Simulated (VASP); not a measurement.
# Ta3Se (P6_3/mmc) in VASP: a series of runs, part 2 of 2

VASP 6.6.1. The steps go on from the part before.

**4. Single point, r2SCAN**

This run uses another cell than the first one, of 17.54 Å³/atom.

Contents of POSCAR:

```
Ta3Se
1.0
    5.7455176082      0.0000000000      0.0000000000
   -2.8727588041      4.9757642066      0.0000000000
    0.0000000000      0.0000000000      4.9096151232
Ta Se
6 2
Direct
    0.8395058299      0.6790116598      0.2500000000
    0.1604941701      0.8395058299      0.7500000000
    0.3209883402      0.1604941701      0.2500000000
    0.1604941701      0.3209883402      0.7500000000
    0.8395058299      0.1604941701      0.2500000000
    0.6790116598      0.8395058299      0.7500000000
    0.3333333333      0.6666666667      0.2500000000
    0.6666666667      0.3333333333      0.7500000000
```

Contents of INCAR.step1:

```
SYSTEM = Ta3Se
ALGO = Normal ; EDIFF = 1E-5
ENCUT = 550 ; GGA = PE
GGA_COMPAT = .False. ; ISMEAR = 0
LASPH = .True. ; LCHARG = .False.
LREAL = .False. ; LWAVE = .True.
NBANDS = 49 ; NELM = 120
PREC = Accurate ; SIGMA = 0.1
```

Contents of INCAR.step2:

```
SYSTEM = Ta3Se
ALGO = Normal ; EDIFF = 1E-6
ENCUT = 550 ; GGA_COMPAT = .False.
ISIF = 2 ; ISMEAR = 0
ISTART = 1 ; LASPH = .True.
LCHARG = .True. ; LELF = .True.
LMIXTAU = .True. ; LREAL = .False.
LVHAR = .True. ; LWAVE = .False.
METAGGA = R2SCAN ; NBANDS = 49
NELM = 120 ; PREC = Accurate
SIGMA = 0.1
```

Contents of KPOINTS:

```
k-points
0
Gamma
  6 6 4
  0 0 0
```

Command:

```bash
$ cat potpaw_PBE.64/Ta_pv/POTCAR potpaw_PBE.64/Se/POTCAR > POTCAR
$ cp INCAR.step1 INCAR
$ mpirun -np 1 vasp_std > vasp.out
$ cp INCAR.step2 INCAR
$ mpirun -np 1 vasp_std > vasp.out
```

It took 16 min on 1 thread of Oxide Virtual Turin-like, shared host; peak memory 0.36 GiB.

It converged, with:

```
Free energy            : -318.3602 eV
Pressure               : 0.6 GPa
Largest force          : 0.008 eV/Å
Band gap on the k mesh : zero (bands 39 and 40 overlap by 1.21 eV)
```

Forces on the atoms (eV/Å):
```
Ta   0.000  0.008  0.000
Ta  -0.007  0.004  0.000
Ta  -0.007 -0.004  0.000
Ta   0.000 -0.008  0.000
Ta   0.007 -0.004  0.000
Ta   0.007  0.004  0.000
Se   0.000  0.000  0.000
Se   0.000  0.000  0.000
```

Levels at points of the mesh, in eV from the Fermi level:
```csv
k point,band 35,band 36,band 37,band 38,band 39,band 40,band 41,band 42,band 43,band 44
"(0.00, 0.00, 0.00)",-2.56,-2.56,-0.20,-0.20,0.04,0.50,0.72,1.17,1.17,2.43
"(0.50, 0.00, 0.00)",-0.96,-0.84,-0.54,-0.44,-0.18,-0.06,0.08,0.43,1.35,1.84
"(0.00, 0.00, 0.50)",-1.99,-1.99,-1.99,-1.99,0.02,0.02,1.92,1.92,1.92,1.92
"(0.50, 0.00, 0.50)",-0.98,-0.98,-0.78,-0.78,0.36,0.36,0.99,0.99,1.34,1.34
```

Caveat: the PAW data sets were made with another functional, which shifts forces and pressure a little; spin-orbit coupling is left out, which moves the levels of the heavy elements.

**5. Single point, r2SCAN, collinear spin**

Contents of POSCAR:

```
Ta3Se
1.0
    6.0575186223      0.0000000000      0.0000000000
   -3.0287593112      5.2459650108      0.0000000000
    0.0000000000      0.0000000000      4.8620933230
Ta Se
6 2
Direct
    0.8330000000      0.6660000000      0.2500000000
    0.1670000000      0.8330000000      0.7500000000
    0.3340000000      0.1670000000      0.2500000000
    0.1670000000      0.3340000000      0.7500000000
    0.8330000000      0.1670000000      0.2500000000
    0.6660000000      0.8330000000      0.7500000000
    0.3333333333      0.6666666667      0.2500000000
    0.6666666667      0.3333333333      0.7500000000
```

Contents of INCAR.step1:

```
SYSTEM = Ta3Se
ALGO = Normal ; EDIFF = 1E-5
ENCUT = 550 ; GGA = PE
GGA_COMPAT = .FALSE. ; ISMEAR = 0
ISPIN = 2 ; LASPH = .TRUE.
LCHARG = .FALSE. ; LMAXMIX = 4
LREAL = .FALSE. ; LWAVE = .TRUE.
MAGMOM = 1 1 1 1 1 1 0 0 ; NBANDS = 53
NELM = 200 ; PREC = Accurate
SIGMA = 0.1
```

Contents of INCAR.step2:

```
SYSTEM = Ta3Se
ALGO = Normal ; EDIFF = 1E-6
ENCUT = 550 ; GGA_COMPAT = .FALSE.
ISIF = 2 ; ISMEAR = 0
ISPIN = 2 ; ISTART = 1
LASPH = .TRUE. ; LCHARG = .FALSE.
LMAXMIX = 4 ; LMIXTAU = .TRUE.
LORBIT = 11 ; LREAL = .FALSE.
LWAVE = .FALSE. ; MAGMOM = 1 1 1 1 1 1 0 0
METAGGA = R2SCAN ; NBANDS = 53
NELM = 200 ; PREC = Accurate
SIGMA = 0.1
```

Contents of KPOINTS:

```
k-points
0
G
  3 3 4
  0 0 0
```

Potentials or basis: VASP PAW PBE potentials, release 64 (Ta_pv, Se).

Command:

```bash
$ cat potpaw_PBE.64/Ta_pv/POTCAR potpaw_PBE.64/Se/POTCAR > POTCAR
$ cp INCAR.step1 INCAR
$ mpirun -np 1 vasp_std > vasp.out
$ cp INCAR.step2 INCAR
$ mpirun -np 1 vasp_std > vasp.out
```

OUTCAR:

```text
SYSTEM = Ta3Se
   EDIFF = 1E-6
   ENCUT = 550
   ISIF = 2
   ISMEAR = 0
   ISPIN = 2
   ISTART = 1
   LASPH = .TRUE.
   LORBIT = 11
   LREAL = .FALSE.
   METAGGA = R2SCAN
   NELM = 200
   PREC = Accurate

 ion  position               nearest neighbor table
   1  0.833  0.666  0.250-   8 2.99   8 2.99   2 3.00   2 3.00   6 3.00   6 3.00   3 3.02   5 3.02
                             7 3.03   7 3.03   3 3.03   5 3.03
   2  0.167  0.833  0.750-   7 2.99   7 2.99   1 3.00   1 3.00   3 3.00   3 3.00   6 3.02   4 3.02
                             8 3.03   8 3.03   6 3.03   4 3.03
   3  0.334  0.167  0.250-   8 2.99   8 2.99   2 3.00   2 3.00   4 3.00   4 3.00   1 3.02   5 3.02
                             7 3.03   7 3.03   1 3.03   5 3.03
   4  0.167  0.334  0.750-   7 2.99   7 2.99   5 3.00   5 3.00   3 3.00   3 3.00   6 3.02   2 3.02
                             8 3.03   8 3.03   6 3.03   2 3.03
   5  0.833  0.167  0.250-   8 2.99   8 2.99   4 3.00   4 3.00   6 3.00   6 3.00   3 3.02   1 3.02
                             7 3.03   7 3.03   3 3.03   1 3.03
   6  0.666  0.833  0.750-   7 2.99   7 2.99   5 3.00   5 3.00   1 3.00   1 3.00   4 3.02   2 3.02
                             8 3.03   8 3.03   4 3.03   2 3.03
   7  0.333  0.667  0.250-   2 2.99   2 2.99   6 2.99   6 2.99   4 2.99   4 2.99   1 3.03   3 3.03
                             5 3.03   5 3.03   1 3.03   3 3.03
   8  0.667  0.333  0.750-   5 2.99   5 2.99   3 2.99   3 2.99   1 2.99   1 2.99   4 3.03   6 3.03
                             2 3.03   2 3.03   4 3.03   6 3.03

  LATTYP: Found a hexagonal cell.
 ALAT       =     6.0575186223
 C/A-ratio  =     0.8026542923

  Lattice vectors:

 A1 = (   6.0575186223,   0.0000000000,   0.0000000000)
 A2 = (  -3.0287593112,   5.2459650108,   0.0000000000)
 A3 = (   0.0000000000,   0.0000000000,   4.8620933230)

Analysis of symmetry for initial positions (statically):
=====================================================================
 Subroutine PRICEL returns:
 Original cell was already a primitive cell.

 Routine SETGRP: Setting up the symmetry group for a
 hexagonal supercell.

 Subroutine GETGRP returns: Found 24 space group operations
 (whereof 12 operations were pure point group operations)
 out of a pool of 24 trial point group operations.

The static configuration has the point symmetry D_3d.
 The point group associated with its full space group is D_6h.

Analysis of symmetry for dynamics (positions and initial velocities):
=====================================================================
 Subroutine PRICEL returns:
 Original cell was already a primitive cell.

 Routine SETGRP: Setting up the symmetry group for a
 hexagonal supercell.

 Subroutine GETGRP returns: Found 24 space group operations
 (whereof 12 operations were pure point group operations)
 out of a pool of 24 trial point group operations.

The dynamic configuration has the point symmetry D_3d.
 The point group associated with its full space group is D_6h.

Analysis of structural, dynamic, and magnetic symmetry:
=====================================================================
 Subroutine PRICEL returns:
 Original cell was already a primitive cell.

 Routine SETGRP: Setting up the symmetry group for a
 hexagonal supercell.

 Subroutine GETGRP returns: Found 24 space group operations
 (whereof 12 operations were pure point group operations)
 out of a pool of 24 trial point group operations.
[... 113 lines left out ...]
   ISMEAR =     0;   SIGMA  =   0.10  broadening in eV -4-tet -1-fermi 0-gaus
   EFERMI_NEDOS =   21; number of points for ismear=-14 and -15
   IALGO  =     38    algorithm
   IMIX   =      4    mixing-type and parameters
     AMIX     =   0.40;   BMIX     =  1.00
     AMIX_MAG =   1.60;   BMIX_MAG =  1.00
  volume/ion in A,a.u.               =      19.31       130.33
  Fermi-wavevector in a.u.,A,eV,Ry     =   1.303543  2.463338 23.119336  1.699223
  Thomas-Fermi vector in A             =   2.434538
   LORBIT       =     11    0 simple, 1 ext, 2 COOP (PROOUT), +10 PAW based schemes
   METAGGA = R2SCAN    functional components
   LHFCALC =     F    Hartree Fock is set to
   AEXX    =    0.0000 exact exchange contribution
   IVDW    =     0    specifies the selected vdW correction
   LEPSILON=     F    determine dielectric tensor
   LRPA    =     F    only Hartree local field effects (RPA)
 spin polarized calculation
 Gauss-broadening in eV      SIGMA  =   0.10
  energy-cutoff  :      550.00
  volume of cell :      154.51
 maximum number of plane-waves:      4566
 NGX is ok and might be reduce to    48

 number of electron      78.0000007 magnetization      -0.0000349

 number of electron      78.0000007 magnetization       0.0000007

 Free energy of the ion-electron system (eV)
  ---------------------------------------------------
  ext. energy  EPLUGINS =         0.00000000
  ---------------------------------------------------
  free energy    TOTEN  =      -317.40286176 eV

  energy without entropy =     -317.37426266  energy(sigma->0) =     -317.38856221

 E-fermi :   6.0242     XC(G=0): -12.8429

 val. band max:        6.0159478049   @ k =   0.0000   0.0000   0.0000
 cond. band min:       6.0891724759   @ k =   0.3333   0.3333   0.5000
 fundamental gap:      0.0732246710
 Fermi energy:         6.0241957028

 spin component 1

 k-point     1 :       0.0000    0.0000    0.0000
  band No.  band energies     occupation
      1     -30.0345      1.00000
      2     -29.9745      1.00000
      3     -29.9071      1.00000
      4     -29.9071      1.00000
      5     -29.8713      1.00000
      6     -29.8344      1.00000
[... 475 lines left out ...]
     50       8.8650      0.00000
     51       9.0016      0.00000
 Fermi energy:         6.0241957028

 spin component 2

 k-point     1 :       0.0000    0.0000    0.0000
  band No.  band energies     occupation
      1     -30.0345      1.00000
      2     -29.9745      1.00000
      3     -29.9071      1.00000
      4     -29.9071      1.00000
      5     -29.8713      1.00000
      6     -29.8344      1.00000
[... 475 lines left out ...]
     50       8.8650      0.00000
     51       9.0016      0.00000
 [bands above 51 left out]

------------------------ aborting loop because EDIFF is reached ----------------------------------------

  FORCE on cell =-STRESS in cart. coord.  units (eV):
  Direction    XX          YY          ZZ          XY          YZ          ZX
  --------------------------------------------------------------------------------------
  -------------------------------------------------------------------------------------
  Total      -16.2952801    -16.2952801     -8.1179091      0.0000000      0.0000000      0.0000000
  in kB     -168.9775366   -168.9775366    -84.1804665      0.0000000      0.0000000      0.0000000
  external PRESSURE =    -140.7118466 kB  Pullay stress =       0.0000000 kB

 VOLUME and BASIS-vectors are now :
 -----------------------------------------------------------------------------
  energy-cutoff  :      550.00
  volume of cell :      154.51
      direct lattice vectors                 reciprocal lattice vectors
     6.057518622  0.000000000  0.000000000     0.165084098  0.095311349  0.000000000
    -3.028759311  5.245965011  0.000000000     0.000000000  0.190622697  0.000000000
     0.000000000  0.000000000  4.862093323     0.000000000  0.000000000  0.205672729

 POSITION                                       TOTAL-FORCE (eV/Angst)
 -----------------------------------------------------------------------------------
      3.02876      3.49381      1.21552        -0.000000      1.294221      0.000000
     -1.51135      4.36989      3.64657        -1.120828      0.647111     -0.000000
      1.51741      0.87608      1.21552        -1.120828     -0.647111     -0.000000
     -0.00000      1.75215      3.64657         0.000000     -1.294221     -0.000000
      4.54011      0.87608      1.21552         1.120828     -0.647111      0.000000
      1.51135      4.36989      3.64657         1.120828      0.647111     -0.000000
     -0.00000      3.49731      1.21552        -0.000000     -0.000000     -0.000000
      3.02876      1.74866      3.64657         0.000000     -0.000000     -0.000000
 -----------------------------------------------------------------------------------
    total drift:                                0.000000     -0.000000      0.000000

  FREE ENERGIE OF THE ION-ELECTRON SYSTEM (eV)
  ---------------------------------------------------
  free  energy   TOTEN  =      -317.4028617614 eV

  energy  without entropy=     -317.3742626559  energy(sigma->0) =     -317.38856221

 total charge

# of ion       s       p       d       tot
------------------------------------------
    1        0.355   6.099   2.351   8.805
    2        0.355   6.099   2.351   8.805
    3        0.355   6.099   2.351   8.805
    4        0.355   6.099   2.351   8.805
    5        0.355   6.099   2.351   8.805
    6        0.355   6.099   2.351   8.805
    7        1.471   2.235   0.100   3.806
    8        1.471   2.235   0.100   3.806
--------------------------------------------------
tot          5.070  41.064  14.305  60.438

 magnetization (x)

# of ion       s       p       d       tot
------------------------------------------
    1        0.000  -0.000   0.000   0.000
    2        0.000  -0.000   0.000   0.000
    3        0.000  -0.000   0.000   0.000
    4        0.000  -0.000   0.000   0.000
    5        0.000  -0.000   0.000   0.000
    6        0.000  -0.000   0.000   0.000
    7        0.000  -0.000  -0.000  -0.000
    8        0.000  -0.000  -0.000  -0.000
--------------------------------------------------
tot          0.000  -0.000   0.000   0.000
```

Run time: 15 min. Hardware: 1 thread of Oxide Virtual Turin-like, shared host; peak memory 0.42 GiB.

What came out:

- Free energy: -317.4029 eV
- Pressure: -14.1 GPa
- Largest force: 1.294 eV/Å
- Band gap on the k mesh: zero (filled and empty bands overlap)
- Net moment: 0.00 μB per cell
- Valence electrons inside the program's atomic spheres: Ta 8.80; Se 3.81

Forces in eV/Å, atoms in the order of the input:
```
Ta   0.000  1.294  0.000
Ta  -1.121  0.647  0.000
Ta  -1.121 -0.647  0.000
Ta   0.000 -1.294  0.000
Ta   1.121 -0.647  0.000
Ta   1.121  0.647  0.000
Se   0.000  0.000  0.000
Se   0.000  0.000  0.000
```

Caveat: the k points lie up to 0.40 Å⁻¹ apart, too coarse for converged energies and pressures of a metal; the PAW data sets were made with another functional, which shifts forces and pressure a little; spin-orbit coupling is left out, which moves the levels of the heavy elements.

**6. Summary**

| task | spin | cell | k mesh | cutoff (eV) | gap on the mesh (eV) | pressure (GPa) | largest force (eV/Å) |
| --- | --- | --- | --- | --- | --- | --- | --- |
| relaxation of cell and atoms | off | relaxed from a = 6.058, b = 6.058, c = 4.862 Å, angles 90.0, 90.0, 120.0°, 8 atoms, atomic positions A | 3 × 3 × 4 | 600 | none | 0.0 | 0.03 |
| single point | off | a = 6.058, b = 6.058, c = 4.862 Å, angles 90.0, 90.0, 120.0°, 8 atoms, atomic positions A | 3 × 3 × 4 | 550 | none | -14.1 | 1.29 |
| single point | off | a = 5.746, b = 5.746, c = 4.910 Å, angles 90.0, 90.0, 120.0°, 8 atoms, atomic positions B | 6 × 6 × 4 | 550 | none | 0.6 | 0.01 |
| single point | collinear | a = 6.058, b = 6.058, c = 4.862 Å, angles 90.0, 90.0, 120.0°, 8 atoms, atomic positions A | 3 × 3 × 4 | 550 | none | -14.1 | 1.29 |

Alike in all rows: level r2SCAN; potentials or basis VASP PAW PBE potentials, release 64 (Ta_pv, Se); smearing gaussian 0.1 eV.

Caveats: some runs use coarse meshes; the PAW data sets were made with another functional, which shifts forces and pressure a little; spin-orbit coupling is left out, which moves the levels of the heavy elements.

Absolute energies hang on the potentials; compare differences alone.

The gap in the log of VASP goes by the Fermi energy; the results here count the filled bands.